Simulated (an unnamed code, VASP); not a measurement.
# Two plane-wave programs on Hg6H

```
Hg H
1.0
     5.57098    0.00000    0.00000
    -2.78549    4.82461    0.00000
     0.00000    0.00000    6.44477
Hg H
6 1
Direct
  0.33333 0.66667 0.25000
  0.33333 0.66667 0.75000
  0.00000 0.00000 0.00000
  0.00000 0.00000 0.50000
  0.66667 0.33333 0.25000
  0.66667 0.33333 0.75000
  0.00000 0.50000 0.00000
```

Alike in both runs: task relaxation of cell and atoms; functional PBE; k mesh 6 × 6 × 6; occupations gaussian, width 0.1 eV; no spin polarisation.

```csv
,VASP,unnamed code
version,VASP 6.6.1,unnamed code
potentials or method,"VASP PAW PBE potentials, release 64 (Hg, H)","scalar-relativistic, plane waves, PAW"
plane-wave cutoff (eV),600,420
valence electrons in the cell,73,121
```

```csv
,VASP,unnamed code,unnamed code less VASP
"gap on the k mesh at the Fermi level, each at its own relaxed structure (eV)",none,none,-
relaxed volume (Å³/atom),24.60,24.41,-0.184
relaxed length of the cell vector where the two differ most in proportion (Å),5.517,5.496,-0.0208
```

A gap of «none» marks a metal or a gap that the smearing closes. VASP's potentials hold 73 valence electrons a cell and the unnamed code's 121, so a difference there can come from the potentials and not from the codes.

Neither program's run includes spin-orbit coupling.

How long it took:

- unnamed code: 80 s of wall time on 2 threads of an Arm Neoverse V2, started by `dft run input.yaml --threads 2 --pin off --max-ram 5120MiB --backend cpu --events-out ev --progress --plain --runs-dir out`.

Each time is that of a single run on a shared host, so it is rough. The unnamed code's time covers its whole relaxation, of 6 steps. The unnamed code was a development build.
